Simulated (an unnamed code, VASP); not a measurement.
Y in VASP and in the unnamed code

```
CELL_PARAMETERS angstrom
-2.04987 2.04987 2.04987
2.04987 -2.04987 2.04987
2.04987 2.04987 -2.04987
ATOMIC_POSITIONS crystal
Y 0.00000 0.00000 0.00000
```

Alike in both runs: functional RPBE; k mesh 11 × 11 × 11; occupations fermi-dirac, width 0.1 eV; no spin polarisation.

The unnamed code relaxed the structure, and its values are those at the end. VASP's run is a single point on that final structure, the one shown.

|  | VASP | unnamed code |
| --- | --- | --- |
| version | VASP 6.6.1 | unnamed code |
| potentials or method | VASP PAW PBE potentials, release 64 (Y_sv) | plane waves (420 eV) with PAW, scalar-relativistic |
| plane-wave cutoff (eV) | 500 | 420 |
| valence electrons in the cell | 11 | 11 |

|  | VASP | unnamed code | unnamed code less VASP |
| --- | --- | --- | --- |
| pressure (GPa) | -0.1 | 0.0 | +0.13 |

VASP's potentials were made for PBE, not for RPBE. The functional is the same, so the differences come from potentials, cutoffs and numerics.
